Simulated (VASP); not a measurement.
# Ac2Si (Fm-3m) in VASP: a series of runs

The runs below take Ac2Si through single point, with PBEsol.

Program: VASP 6.6.1. These are calculated values, not measurements. Logs are shortened: lines on timing, memory, paths and dates and some standing lists are left out, and cuts for length are marked.

## 1. The cell of the first run

The structure is cubic, space group Fm-3m (No. 225). The conventional cell has a = 7.431 Å, b = 7.431 Å, c = 7.431 Å, α = 90.00°, β = 90.00°, γ = 90.00°. Within 4.2 Å of Ac (site symmetry -43m) lie 4 Si at 3.22 Å and 6 Ac at 3.72 Å. Si (site symmetry m-3m) has 8 Ac at 3.22 Å within 4.2 Å.

## 2. Single point, PBEsol

The input, INCAR:

```
SYSTEM = Ac2Si
PREC = Accurate ; ENCUT = 520
EDIFF = 1E-6 ; ISMEAR = 0
SIGMA = 0.05 ; LREAL = .False.
LASPH = .True. ; NELM = 100
ALGO = Normal ; ISIF = 2
LWAVE = .False. ; LCHARG = .True.
GGA = PS ; LELF = .True.
LVHAR = .True. ; NBANDS = 20
```

The input, KPOINTS:

```
Automatic mesh
0
Gamma
  8 8 8
  0 0 0
```

The input, POSCAR:

```
Ac2Si
1.0
    0.0000000000      3.7152680631      3.7152680631
    3.7152680631      0.0000000000      3.7152680631
    3.7152680631      3.7152680631      0.0000000000
Ac Si
2 1
Direct
    0.2500000000      0.2500000000      0.2500000000
    0.7500000000      0.7500000000      0.7500000000
    0.0000000000      0.0000000000      0.0000000000
```

Potentials or basis: VASP PAW PBE potentials, release 64 (Ac, Si).

The run is started by

```bash
cat potpaw_PBE.64/Ac/POTCAR potpaw_PBE.64/Si/POTCAR > POTCAR
mpirun -np 1 vasp_std > vasp.out
```

OUTCAR:

```text
SYSTEM = Ac2Si
   PREC = Accurate
   ENCUT = 520
   EDIFF = 1E-6
   ISMEAR = 0
   LREAL = .False.
   LASPH = .True.
   NELM = 100
   ISIF = 2
   GGA = PS

 ion  position               nearest neighbor table
   1  0.250  0.250  0.250-   3 3.22   3 3.22   3 3.22   3 3.22
   2  0.750  0.750  0.750-   3 3.22   3 3.22   3 3.22   3 3.22
   3  0.000  0.000  0.000-   2 3.22   2 3.22   2 3.22   1 3.22   2 3.22   1 3.22   1 3.22   1 3.22

  LATTYP: Found a face centered cubic cell.
 ALAT       =     7.4305361262

  Lattice vectors:

 A1 = (   0.0000000000,   3.7152680631,   3.7152680631)
 A2 = (   3.7152680631,   0.0000000000,   3.7152680631)
 A3 = (   3.7152680631,   3.7152680631,   0.0000000000)

Analysis of symmetry for initial positions (statically):
=====================================================================
 Subroutine PRICEL returns:
 Original cell was already a primitive cell.

 Routine SETGRP: Setting up the symmetry group for a
 face centered cubic supercell.

 Subroutine GETGRP returns: Found 48 space group operations
 (whereof 48 operations were pure point group operations)
 out of a pool of 48 trial point group operations.

The static configuration has the point symmetry O_h .

Analysis of symmetry for dynamics (positions and initial velocities):
=====================================================================
 Subroutine PRICEL returns:
 Original cell was already a primitive cell.

 Routine SETGRP: Setting up the symmetry group for a
 face centered cubic supercell.

 Subroutine GETGRP returns: Found 48 space group operations
 (whereof 48 operations were pure point group operations)
 out of a pool of 48 trial point group operations.

The dynamic configuration has the point symmetry O_h .

 Subroutine INISYM returns: Found 48 space group operations
 (whereof 48 operations are pure point group operations),
 and found     1 'primitive' translations

----------------------------------------------------------------------------------------

                                     Primitive cell

  volume of cell :     102.5653

  direct lattice vectors                    reciprocal lattice vectors
     0.000000000  3.715268063  3.715268063    -0.134579791  0.134579791  0.134579791
     3.715268063  0.000000000  3.715268063     0.134579791 -0.134579791  0.134579791
     3.715268063  3.715268063  0.000000000     0.134579791  0.134579791 -0.134579791

  length of vectors
     5.254182483  5.254182483  5.254182483     0.233099036  0.233099036  0.233099036

  position of ions in fractional coordinates (direct lattice)
     0.250000000  0.250000000  0.250000000
     0.750000000  0.750000000  0.750000000
     0.000000000  0.000000000  0.000000000

  ion indices of the primitive-cell ions
   primitive index   ion index
                 1           1
                 2           2
                 3           3

----------------------------------------------------------------------------------------

 KPOINTS: Automatic mesh

Automatic generation of k-mesh.
 Grid dimensions read from file:
 generate k-points for:    8    8    8

 Generating k-lattice:

  Cartesian coordinates                     Fractional coordinates (reciprocal lattice)
    -0.016822474  0.016822474  0.016822474     0.125000000  0.000000000  0.000000000
     0.016822474 -0.016822474  0.016822474     0.000000000  0.125000000  0.000000000
     0.016822474  0.016822474 -0.016822474     0.000000000  0.000000000  0.125000000

  Length of vectors
     0.029137379  0.029137379  0.029137379

  Shift w.r.t. Gamma in fractional coordinates (k-lattice)
     0.000000000  0.000000000  0.000000000

 Subroutine IBZKPT returns following result:
 ===========================================

 Found     29 irreducible k-points:

 Following reciprocal coordinates:
            Coordinates               Weight
  0.000000  0.000000  0.000000      1.000000
  0.125000  0.000000  0.000000      8.000000
  0.250000  0.000000  0.000000      8.000000
  0.375000  0.000000  0.000000      8.000000
  0.500000  0.000000  0.000000      4.000000
  0.125000  0.125000  0.000000      6.000000
[... 16 lines left out ...]
  0.500000  0.250000  0.125000     48.000000
 -0.375000  0.250000  0.125000     24.000000
 [... further k-points ...]
   k-points           NKPTS =     29   k-points in BZ     NKDIM =     29   number of bands    NBANDS=     20
   number of dos      NEDOS =    301   number of ions     NIONS =      3
   total plane-waves  NPLWV =  64000
   dimension x,y,z NGX =    40 NGY =   40 NGZ =   40
   dimension x,y,z NGXF=    80 NGYF=   80 NGZF=   80
   ions per type =               2   1
   NGX,Y,Z   is equivalent  to a cutoff of  12.66, 12.66, 12.66 a.u.
   NGXF,Y,Z  is equivalent  to a cutoff of  25.31, 25.31, 25.31 a.u.
 SYSTEM =  Ac2Si
   PREC   = accura    normal or accurate (medium, high low for compatibility)
   ISTART =      0    job   : 0-new  1-cont  2-samecut
   ICHARG =      2    charge: 1-file 2-atom 10-const
   ISPIN  =      1    spin polarized calculation?
   LNONCOLLINEAR =      F non collinear calculations
   LSORBIT =      F    spin-orbit coupling
   LASPH  =      T    aspherical Exc in radial PAW
   ENCUT  =  520.0 eV  38.22 Ry    6.18 a.u.   9.77  9.77  9.77*2*pi/ulx,y,z
   NELM   =    100;   NELMIN=  2; NELMDL= -5     # of ELM steps
   EDIFF  = 0.1E-05   stopping-criterion for ELM
   LREAL  =      F    real-space projection
   EDIFFG = 0.1E-04   stopping-criterion for IOM
   NSW    =      0    number of steps for IOM
   IBRION =     -1    ionic relax: 0-MD 1-quasi-New 2-CG
   NFREE  =      0    steps in history (QN), initial steepest desc. (CG)
   ISIF   =      2    stress and relaxation
   ISYM   =      2    0-nonsym 1-usesym 2-fastsym
   POTIM  = 0.5000    time-step for ionic-motion
   TEBEG  =    0.0;   TEEND  =   0.0 temperature during run
   PSTRESS=    0.0 pullay stress
   NELECT =      26.0000    total number of electrons
   NUPDOWN=      -1.0000    fix difference up-down
   EMIN   =  10.00;   EMAX   =-10.00  energy-range for DOS
   EFERMI =   0.00;   METHOD = LEGACY
   ISMEAR =     0;   SIGMA  =   0.05  broadening in eV -4-tet -1-fermi 0-gaus
   EFERMI_NEDOS =   21; number of points for ismear=-14 and -15
   IALGO  =     38    algorithm
   IMIX   =      4    mixing-type and parameters
     AMIX     =   0.40;   BMIX     =  1.00
     AMIX_MAG =   1.60;   BMIX_MAG =  1.00
  volume/ion in A,a.u.               =      34.19       230.71
  Fermi-wavevector in a.u.,A,eV,Ry     =   1.036094  1.957934 14.605727  1.073491
  Thomas-Fermi vector in A             =   2.170468
   LORBIT       =      0    0 simple, 1 ext, 2 COOP (PROOUT), +10 PAW based schemes
   GGA     = PS    functional components
   LHFCALC =     F    Hartree Fock is set to
   AEXX    =    0.0000 exact exchange contribution
   IVDW    =     0    specifies the selected vdW correction
   LEPSILON=     F    determine dielectric tensor
   LRPA    =     F    only Hartree local field effects (RPA)
 non-spin polarized calculation
 Gauss-broadening in eV      SIGMA  =   0.05
  energy-cutoff  :      520.00
  volume of cell :      102.57
 maximum number of plane-waves:      2788
   NGX = 19   NGY = 19   NGZ = 19

 number of electron      25.9999997 magnetization

 Free energy of the ion-electron system (eV)
  ---------------------------------------------------
  ext. energy  EPLUGINS =         0.00000000
  ---------------------------------------------------
  free energy    TOTEN  =       -15.72043169 eV

  energy without entropy =      -15.71713371  energy(sigma->0) =      -15.71878270

 E-fermi :   6.3448     XC(G=0):  -9.7589

 val. band max:        6.2711405112   @ k =   0.3750   0.3750   0.0000
 cond. band min:       6.3529320879   @ k =  -0.3750   0.1250   0.0000
 fundamental gap:      0.0817915768
 Fermi energy:         6.3448403242

 k-point     1 :       0.0000    0.0000    0.0000
  band No.  band energies     occupation
      1     -29.0125      2.00000
      2     -28.7896      2.00000
      3      -9.1710      2.00000
      4      -9.1710      2.00000
      5      -9.1710      2.00000
      6      -8.2518      2.00000
[... 12 lines left out ...]
     19      11.1142      0.00000
     20      11.1167      0.00000

 k-point     2 :       0.1250    0.0000    0.0000
  band No.  band energies     occupation
      1     -29.0039      2.00000
      2     -28.7979      2.00000
      3      -9.1555      2.00000
      4      -9.1435      2.00000
      5      -9.1435      2.00000
      6      -8.3240      2.00000
[... 12 lines left out ...]
     19      10.8754      0.00000
     20      10.9061      0.00000

 k-point     3 :       0.2500    0.0000    0.0000
  band No.  band energies     occupation
      1     -28.9794      2.00000
      2     -28.8218      2.00000
      3      -9.1083      2.00000
      4      -9.0625      2.00000
      5      -9.0625      2.00000
      6      -8.5004      2.00000
[... 12 lines left out ...]
     19       9.9802      0.00000
     20      10.3299      0.00000

 k-point     4 :       0.3750    0.0000    0.0000
  band No.  band energies     occupation
      1     -28.9429      2.00000
      2     -28.8576      2.00000
      3      -9.0272      2.00000
      4      -8.9336      2.00000
      5      -8.9336      2.00000
      6      -8.7015      2.00000
[... 12 lines left out ...]
     19       9.3935      0.00000
     20       9.4056      0.00000

 k-point     5 :       0.5000    0.0000    0.0000
  band No.  band energies     occupation
      1     -28.9002      2.00000
      2     -28.9001      2.00000
      3      -8.9420      2.00000
      4      -8.8341      2.00000
      5      -8.7826      2.00000
      6      -8.7826      2.00000
[... 12 lines left out ...]
     19       8.5280      0.00000
     20       8.5280      0.00000

 k-point     6 :       0.1250    0.1250    0.0000
  band No.  band energies     occupation
      1     -29.0014      2.00000
      2     -28.8003      2.00000
      3      -9.2030      2.00000
      4      -9.2030      2.00000
      5      -9.0144      2.00000
      6      -8.4957      2.00000
[... 12 lines left out ...]
     19      10.3387      0.00000
     20      10.8876      0.00000

 k-point     7 :       0.2500    0.1250    0.0000
  band No.  band energies     occupation
      1     -28.9834      2.00000
      2     -28.8177      2.00000
      3      -9.2118      2.00000
      4      -9.2015      2.00000
      5      -8.8493      2.00000
      6      -8.7325      2.00000
[... 12 lines left out ...]
     19       9.8097      0.00000
     20      10.6388      0.00000
[... 277 lines left out ...]
 k-point    20 :      -0.3750    0.3750    0.0000
  band No.  band energies     occupation
      1     -28.9145      2.00000
      2     -28.8838      2.00000
      3      -9.5842      2.00000
      4      -9.2731      2.00000
      5      -9.2346      2.00000
      6      -8.3147      2.00000
[... 12 lines left out ...]
     19       9.4952      0.00000
     20      10.1615      0.00000

 k-point    21 :       0.5000    0.5000    0.0000
  band No.  band energies     occupation
      1     -28.9359      2.00000
      2     -28.8618      2.00000
      3      -9.6539      2.00000
      4      -9.3809      2.00000
      5      -9.3809      2.00000
      6      -8.1038      2.00000
[... 12 lines left out ...]
     19       9.3221      0.00000
     20       9.3221      0.00000

 k-point    22 :       0.3750    0.2500    0.1250
  band No.  band energies     occupation
      1     -28.9635      2.00000
      2     -28.8367      2.00000
      3      -9.3175      2.00000
      4      -9.1185      2.00000
      5      -8.9884      2.00000
      6      -8.6388      2.00000
[... 12 lines left out ...]
     19       9.5046      0.00000
     20      10.1932      0.00000

 k-point    23 :       0.5000    0.2500    0.1250
  band No.  band energies     occupation
      1     -28.9341      2.00000
      2     -28.8654      2.00000
      3      -9.3659      2.00000
      4      -9.1884      2.00000
      5      -8.9787      2.00000
      6      -8.5973      2.00000
[... 12 lines left out ...]
     19       9.5629      0.00000
     20       9.8033      0.00000

 k-point    24 :      -0.3750    0.2500    0.1250
  band No.  band energies     occupation
      1     -28.8996      2.00000
      2     -28.8996      2.00000
      3      -9.3615      2.00000
      4      -9.2802      2.00000
      5      -8.8011      2.00000
      6      -8.7962      2.00000
[... 12 lines left out ...]
     19       9.2397      0.00000
     20       9.7218      0.00000

 [... further k-points ...]

------------------------ aborting loop because EDIFF is reached ----------------------------------------

  FORCE on cell =-STRESS in cart. coord.  units (eV):
  Direction    XX          YY          ZZ          XY          YZ          ZX
  --------------------------------------------------------------------------------------
  -------------------------------------------------------------------------------------
  Total        0.0077917      0.0077917      0.0077917     -0.0000000     -0.0000000      0.0000000
  in kB        0.1217143      0.1217143      0.1217143     -0.0000000     -0.0000000      0.0000000
  external PRESSURE =       0.1217143 kB  Pullay stress =       0.0000000 kB

 VOLUME and BASIS-vectors are now :
 -----------------------------------------------------------------------------
  energy-cutoff  :      520.00
  volume of cell :      102.57
      direct lattice vectors                 reciprocal lattice vectors
     0.000000000  3.715268063  3.715268063    -0.134579791  0.134579791  0.134579791
     3.715268063  0.000000000  3.715268063     0.134579791 -0.134579791  0.134579791
     3.715268063  3.715268063  0.000000000     0.134579791  0.134579791 -0.134579791

 POSITION                                       TOTAL-FORCE (eV/Angst)
 -----------------------------------------------------------------------------------
      1.85763      1.85763      1.85763        -0.000000     -0.000000     -0.000000
      5.57290      5.57290      5.57290         0.000000      0.000000      0.000000
      0.00000      0.00000      0.00000        -0.000000      0.000000      0.000000
 -----------------------------------------------------------------------------------
    total drift:                                0.000000     -0.000000      0.000000

  FREE ENERGIE OF THE ION-ELECTRON SYSTEM (eV)
  ---------------------------------------------------
  free  energy   TOTEN  =       -15.7204316944 eV

  energy  without entropy=      -15.7171337058  energy(sigma->0) =      -15.71878270
```

Run time: 1.7 min. Hardware: 1 thread of Intel Xeon Platinum 8375C at 2.90GHz (Ice Lake), shared host; peak memory 0.27 GiB.

What came out:

- Free energy: -15.7204 eV
- Pressure: 0.0 GPa
- Band gap on the k mesh: zero (bands 13 and 14 overlap by 1.57 eV)

Levels at points of the mesh, in eV from the Fermi level:
```
           k point  band 11  band 12  band 13  band 14  band 15  band 16
(0.00, 0.00, 0.00)    -2.64    -2.64    -0.84    -0.84    -0.35     3.77
(0.50, 0.00, 0.00)    -1.56    -1.56     0.73     0.80     0.80     1.35
(0.50, 0.50, 0.00)    -0.58    -0.58    -0.58    -0.22     0.13     2.82
```

Caveat: the PAW data sets were made with another functional, which shifts forces and pressure a little; spin-orbit coupling is left out, which moves the levels of the heavy elements.

(Part 1 of 2 ends here.)

The gap in the log of VASP goes by the Fermi energy; the results here count the filled bands.